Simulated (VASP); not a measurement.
Input of a VASP 6.6.1 run:

File INCAR:

```
PREC = Accurate ; ENCUT = 500
EDIFF = 1E-6 ; ISMEAR = -1
SIGMA = 0.05 ; LREAL = False
LASPH = True ; NELM = 120
ALGO = Normal ; ISIF = 2
LWAVE = False ; LCHARG = True
GGA = PS ; LELF = True
LVHAR = True ; NBANDS = 17
GGA_COMPAT = False
```

KPOINTS

```
Automatic mesh
0
Gamma
  7 7 4
```

POSCAR

```
Ca
1.0
    3.8305481433      0.0000000000      0.0000000000
   -1.9152740716      3.3173520025      0.0000000000
    0.0000000000      0.0000000000      6.4299391398
Ca
2
Direct
    0.3333333333      0.6666666667      0.2500000000
    0.6666666667      0.3333333333      0.7500000000
```

Potentials or basis: VASP PAW PBE potentials, release 64 (Ca_sv).

Run with:

```sh
$ cat potpaw_PBE.64/Ca_sv/POTCAR > POTCAR
$ mpirun -np 1 vasp_std > vasp.out
```

Task: Predict the band gap on the k mesh.

Result: Zero (bands 10 and 11 overlap by 0.45 eV).

Task: What does it give for the pressure?

Result: 0.0 GPa.

Caveat: the PAW data sets were made with another functional, which shifts forces and pressure a little.

Run time: the PBEsol single point behind this (2 atoms in its input) took 39 s of wall time on one MPI rank of Intel Xeon 8481C. The host was shared with other jobs, which can slow a run.
